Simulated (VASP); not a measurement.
# Se (R-3m) in VASP: single point with PBE+D3(BJ)

Aim: the single point of Se with PBE+D3(BJ).

Program: VASP 6.6.1. These are calculated values, not measurements. Logs are shortened: lines on timing, memory, paths and dates and some standing lists are left out, and cuts for length are marked.

### 1 The cell of the first run

It takes space group R-3m (No. 166, trigonal). Conventional cell: a = 3.385 Å, b = 3.385 Å, c = 15.049 Å, α = 90.00°, β = 90.00°, γ = 120.00°. Within 2.9 Å of Se (site symmetry 3m) lie 1 Se at 2.18 Å.

### 2 Single point, PBE+D3(BJ)

The input, INCAR:

```
PREC     = Accurate       # precision mode
ENCUT    = 520            # plane-wave cutoff, eV
EDIFF    = 1E-6           # SCF threshold, eV
ISMEAR   = 0              # smearing method
SIGMA    = 0.1            # smearing width, eV
LREAL    = False          # projectors in reciprocal space
LASPH    = True           # aspherical terms in the spheres
NELM     = 80             # most SCF steps
ALGO     = Normal         # electronic algorithm
ISIF     = 2              # what is computed and relaxed
LWAVE    = False          # write WAVECAR
LCHARG   = False          # write CHGCAR
GGA      = PE             # functional
IVDW     = 12             # dispersion correction
NBANDS   = 13             # bands
```

The input, KPOINTS:

```
regular mesh
0
Gamma
  6 6 6
```

The input, POSCAR:

```
Se
1.0
    1.6924186579      0.9771183677      5.0164375182
   -1.6924186579      0.9771183677      5.0164375182
    0.0000000000     -1.9542367355      5.0164375182
Se
2
Direct
    0.0723703473      0.0723703473      0.0723703473
    0.9276296527      0.9276296527      0.9276296527
```

Potentials or basis: VASP PAW PBE potentials, release 64 (Se).

Started as:

```
$ cat potpaw_PBE.64/Se/POTCAR > POTCAR
$ mpirun -np 1 vasp_std > vasp.out
```

OUTCAR:

```text
PREC = Accurate
   ENCUT = 520
   EDIFF = 1E-6
   ISMEAR = 0
   LREAL = False
   LASPH = True
   NELM = 80
   ISIF = 2
   GGA = PE
   IVDW = 12
 IVDW          = 12

 ion  position               nearest neighbor table
   1  0.072  0.072  0.072-   2 2.18
   2  0.928  0.928  0.928-   1 2.18

  LATTYP: Found a trigonal (rhomboedric) cell.
 ALAT       =     5.3836499322
 COS(alpha) =     0.8023522022

  Lattice vectors:

 A1 = (   1.6924186579,   0.9771183677,   5.0164375182)
 A2 = (  -1.6924186579,   0.9771183677,   5.0164375182)
 A3 = (   0.0000000000,  -1.9542367355,   5.0164375182)

Analysis of symmetry for initial positions (statically):
=====================================================================
 Subroutine PRICEL returns:
 Original cell was already a primitive cell.

 Routine SETGRP: Setting up the symmetry group for a
 trigonal (rhombohedral) supercell.

 Subroutine GETGRP returns: Found 12 space group operations
 (whereof 12 operations were pure point group operations)
 out of a pool of 12 trial point group operations.

The static configuration has the point symmetry D_3d.

Analysis of symmetry for dynamics (positions and initial velocities):
=====================================================================
 Subroutine PRICEL returns:
 Original cell was already a primitive cell.

 Routine SETGRP: Setting up the symmetry group for a
 trigonal (rhombohedral) supercell.

 Subroutine GETGRP returns: Found 12 space group operations
 (whereof 12 operations were pure point group operations)
 out of a pool of 12 trial point group operations.

The dynamic configuration has the point symmetry D_3d.

 Subroutine INISYM returns: Found 12 space group operations
 (whereof 12 operations are pure point group operations),
 and found     1 'primitive' translations

----------------------------------------------------------------------------------------

                                     Primitive cell

  volume of cell :      49.7739

  direct lattice vectors                    reciprocal lattice vectors
     1.692418658  0.977118368  5.016437518     0.295435174  0.170569577  0.066448218
    -1.692418658  0.977118368  5.016437518    -0.295435174  0.170569577  0.066448218
     0.000000000 -1.954236736  5.016437518     0.000000000 -0.341139154  0.066448218

  length of vectors
     5.383649932  5.383649932  5.383649932     0.347550411  0.347550411  0.347550411

  position of ions in fractional coordinates (direct lattice)
     0.072370347  0.072370347  0.072370347
     0.927629653  0.927629653  0.927629653

  ion indices of the primitive-cell ions
   primitive index   ion index
                 1           1
                 2           2

----------------------------------------------------------------------------------------

 KPOINTS: regular mesh

Automatic generation of k-mesh.
 Grid dimensions read from file:
 generate k-points for:    6    6    6

 Generating k-lattice:

  Cartesian coordinates                     Fractional coordinates (reciprocal lattice)
     0.049239196  0.028428263  0.011074703     0.166666667  0.000000000  0.000000000
    -0.049239196  0.028428263  0.011074703     0.000000000  0.166666667  0.000000000
     0.000000000 -0.056856526  0.011074703     0.000000000  0.000000000  0.166666667

  Length of vectors
     0.057925068  0.057925068  0.057925068

  Shift w.r.t. Gamma in fractional coordinates (k-lattice)
     0.000000000  0.000000000  0.000000000

 Subroutine IBZKPT returns following result:
 ===========================================

 Found     32 irreducible k-points:

 Following reciprocal coordinates:
            Coordinates               Weight
  0.000000  0.000000  0.000000      1.000000
  0.166667 -0.000000  0.000000      6.000000
  0.333333  0.000000 -0.000000      6.000000
  0.500000 -0.000000  0.000000      3.000000
  0.166667  0.166667  0.000000      6.000000
  0.333333  0.166667  0.000000     12.000000
[... 16 lines left out ...]
  0.500000  0.500000  0.166667      6.000000
 -0.333333  0.500000  0.166667     12.000000
 [... further k-points ...]
   k-points           NKPTS =     32   k-points in BZ     NKDIM =     32   number of bands    NBANDS=     13
   number of dos      NEDOS =    301   number of ions     NIONS =      2
   total plane-waves  NPLWV =  64000
   dimension x,y,z NGX =    40 NGY =   40 NGZ =   40
   dimension x,y,z NGXF=    80 NGYF=   80 NGZF=   80
   ions per type =               2
   NGX,Y,Z   is equivalent  to a cutoff of  12.35, 12.35, 12.35 a.u.
   NGXF,Y,Z  is equivalent  to a cutoff of  24.70, 24.70, 24.70 a.u.
 SYSTEM =  unknown system
   PREC   = accura    normal or accurate (medium, high low for compatibility)
   ISTART =      0    job   : 0-new  1-cont  2-samecut
   ICHARG =      2    charge: 1-file 2-atom 10-const
   ISPIN  =      1    spin polarized calculation?
   LNONCOLLINEAR =      F non collinear calculations
   LSORBIT =      F    spin-orbit coupling
   LASPH  =      T    aspherical Exc in radial PAW
   ENCUT  =  520.0 eV  38.22 Ry    6.18 a.u.  10.01 10.01 10.01*2*pi/ulx,y,z
   NELM   =     80;   NELMIN=  2; NELMDL= -5     # of ELM steps
   EDIFF  = 0.1E-05   stopping-criterion for ELM
   LREAL  =      F    real-space projection
   EDIFFG = 0.1E-04   stopping-criterion for IOM
   NSW    =      0    number of steps for IOM
   IBRION =     -1    ionic relax: 0-MD 1-quasi-New 2-CG
   NFREE  =      0    steps in history (QN), initial steepest desc. (CG)
   ISIF   =      2    stress and relaxation
   ISYM   =      2    0-nonsym 1-usesym 2-fastsym
   POTIM  = 0.5000    time-step for ionic-motion
   TEBEG  =    0.0;   TEEND  =   0.0 temperature during run
   PSTRESS=    0.0 pullay stress
   NELECT =      12.0000    total number of electrons
   NUPDOWN=      -1.0000    fix difference up-down
   EMIN   =  10.00;   EMAX   =-10.00  energy-range for DOS
   EFERMI =   0.00;   METHOD = LEGACY
   ISMEAR =     0;   SIGMA  =   0.10  broadening in eV -4-tet -1-fermi 0-gaus
   EFERMI_NEDOS =   21; number of points for ismear=-14 and -15
   IALGO  =     38    algorithm
   IMIX   =      4    mixing-type and parameters
     AMIX     =   0.40;   BMIX     =  1.00
     AMIX_MAG =   1.60;   BMIX_MAG =  1.00
  volume/ion in A,a.u.               =      24.89       167.95
  Fermi-wavevector in a.u.,A,eV,Ry     =   1.018907  1.925456 14.125190  1.038172
  Thomas-Fermi vector in A             =   2.152391
   LORBIT       =      0    0 simple, 1 ext, 2 COOP (PROOUT), +10 PAW based schemes
   GGA     = PE    functional components
   LHFCALC =     F    Hartree Fock is set to
   AEXX    =    0.0000 exact exchange contribution
   IVDW    =    12    specifies the selected vdW correction
   LEPSILON=     F    determine dielectric tensor
   LRPA    =     F    only Hartree local field effects (RPA)
 non-spin polarized calculation
 Gauss-broadening in eV      SIGMA  =   0.10
  energy-cutoff  :      520.00
  volume of cell :       49.77
 maximum number of plane-waves:      1352
   NGX = 21   NGY = 21   NGZ = 21

 number of electron      12.0000000 magnetization

 Free energy of the ion-electron system (eV)
  ---------------------------------------------------
  ext. energy  EPLUGINS =         0.00000000
  ---------------------------------------------------
  free energy    TOTEN  =        -6.62113986 eV

  energy without entropy =       -6.61625248  energy(sigma->0) =       -6.61869617

 E-fermi :   3.4568     XC(G=0):  -9.4421

 val. band max:        3.0915984154   @ k =   0.0000   0.0000   0.0000
 cond. band min:       3.4901596265   @ k =  -0.3333   0.3333   0.1667
 fundamental gap:      0.3985612112
 Fermi energy:         3.4567570887

 k-point     1 :       0.0000    0.0000    0.0000
  band No.  band energies     occupation
      1     -12.4706      2.00000
      2      -7.9444      2.00000
      3      -2.9248      2.00000
      4       3.0916      2.00000
      5       3.0916      2.00000
      6       5.3461      0.00000
      7       5.3461      0.00000
      8       8.4611      0.00000
      9       9.4529      0.00000
     10      13.5961      0.00000
     11      13.6665      0.00000
     12      13.6665      0.00000
     13      13.8953      0.00000

 k-point     2 :       0.1667   -0.0000    0.0000
  band No.  band energies     occupation
      1     -12.2169      2.00000
      2      -7.7649      2.00000
      3      -2.5916      2.00000
      4       1.4163      2.00000
      5       2.7704      2.00000
      6       3.9047      0.00000
      7       4.9291      0.00000
      8       8.5283      0.00000
      9      10.7197      0.00000
     10      12.2459      0.00000
     11      12.8527      0.00000
     12      14.3509      0.00000
     13      14.7915      0.00000

 k-point     3 :       0.3333    0.0000   -0.0000
  band No.  band energies     occupation
      1     -11.6261      2.00000
      2      -7.3517      2.00000
      3      -1.9397      2.00000
      4      -0.8751      2.00000
      5       2.0495      2.00000
      6       2.2300      2.00000
      7       4.2279      0.00000
      8       7.6316      0.00000
      9       9.9412      0.00000
     10      10.2853      0.00000
     11      12.8915      0.00000
     12      14.8971      0.00000
     13      16.5989      0.00000
[... 305 lines left out ...]
 k-point    23 :       0.5000    0.5000    0.1667
  band No.  band energies     occupation
      1     -11.4386      2.00000
      2      -8.0586      2.00000
      3      -0.9611      2.00000
      4      -0.2346      2.00000
      5       1.8234      2.00000
      6       1.8406      2.00000
      7       5.1021      0.00000
      8       5.7008      0.00000
      9       9.1817      0.00000
     10      11.7881      0.00000
     11      13.7855      0.00000
     12      13.8582      0.00000
     13      14.6056      0.00000

 k-point    24 :      -0.3333    0.5000    0.1667
  band No.  band energies     occupation
      1     -11.1560      2.00000
      2      -7.5933      2.00000
      3      -1.5228      2.00000
      4      -0.1635      2.00000
      5       0.5067      2.00000
      6       1.2952      2.00000
      7       3.8179      0.00000
      8       6.3470      0.00000
      9      10.7535      0.00000
     10      11.2635      0.00000
     11      11.8620      0.00000
     12      14.7852      0.00000
     13      15.1114      0.00000

 [... further k-points ...]

------------------------ aborting loop because EDIFF is reached ----------------------------------------

 Edisp (eV)   -0.70583

 E8    (eV) :    -0.2928

  FORCE on cell =-STRESS in cart. coord.  units (eV):
  Direction    XX          YY          ZZ          XY          YZ          ZX
  --------------------------------------------------------------------------------------
  -------------------------------------------------------------------------------------
  Total       0.03587     0.03587     0.10971     0.00000    -0.00000     0.00000
  in kB       1.15461     1.15461     3.53141     0.00000    -0.00000     0.00000
  external pressure =        1.95 kB  Pullay stress =        0.00 kB

 VOLUME and BASIS-vectors are now :
 -----------------------------------------------------------------------------
  energy-cutoff  :      520.00
  volume of cell :       49.77
      direct lattice vectors                 reciprocal lattice vectors
     1.692418658  0.977118368  5.016437518     0.295435174  0.170569577  0.066448218
    -1.692418658  0.977118368  5.016437518    -0.295435174  0.170569577  0.066448218
     0.000000000 -1.954236736  5.016437518     0.000000000 -0.341139154  0.066448218

 POSITION                                       TOTAL-FORCE (eV/Angst)
 -----------------------------------------------------------------------------------
      0.00000     -0.00000      1.08912         0.000000     -0.000000      0.100854
      0.00000     -0.00000     13.96019         0.000000      0.000000     -0.100854
 -----------------------------------------------------------------------------------
    total drift:                               -0.000000     -0.000000      0.000000

  FREE ENERGIE OF THE ION-ELECTRON SYSTEM (eV)
  ---------------------------------------------------
  free  energy   TOTEN  =        -7.3269737098 eV

  energy  without entropy=       -7.3220863267  energy(sigma->0) =       -7.32453002
```

Run time: 47 s. Hardware: 1 thread of Intel Xeon Platinum 8488C (Sapphire Rapids), shared host; peak memory 0.23 GiB.

Results:

```
Free energy                : -7.3270 eV
Pressure                   : 0.2 GPa
Largest force              : 0.101 eV/Å
Band gap on the k mesh     : zero (bands 6 and 7 overlap by 3.36 eV)
Dispersion energy per atom : -0.353 eV
```

Forces in eV/Å, atoms in the order of the input:
```
Se   0.000  0.000  0.101
Se   0.000  0.000 -0.101
```

Stress tensor (GPa, compression positive):
```
0.12 0.00 0.00
0.00 0.12 0.00
0.00 0.00 0.35
```

Levels at points of the mesh, in eV from the Fermi level:
| k point | band 2 | band 3 | band 4 | band 5 | band 6 | band 7 | band 8 | band 9 | band 10 | band 11 |
| --- | --- | --- | --- | --- | --- | --- | --- | --- | --- | --- |
| (0.00, 0.00, 0.00) | -11.40 | -6.38 | -0.37 | -0.37 | 1.89 | 1.89 | 5.00 | 6.00 | 10.14 | 10.21 |
| (0.50, 0.00, 0.00) | -10.57 | -5.62 | -4.78 | -2.01 | -1.46 | 0.47 | 3.32 | 5.99 | 6.21 | 8.97 |
| (0.50, 0.50, 0.00) | -11.01 | -5.31 | -4.18 | -2.31 | -1.91 | 1.44 | 2.64 | 5.17 | 8.71 | 9.86 |
| (0.50, 0.50, 0.50) | -12.64 | -3.38 | -0.59 | -0.59 | 0.79 | 2.35 | 2.35 | 5.56 | 9.78 | 9.83 |

Caveat: the k points lie up to 0.36 Å⁻¹ apart, too coarse for converged energies and pressures of a metal.
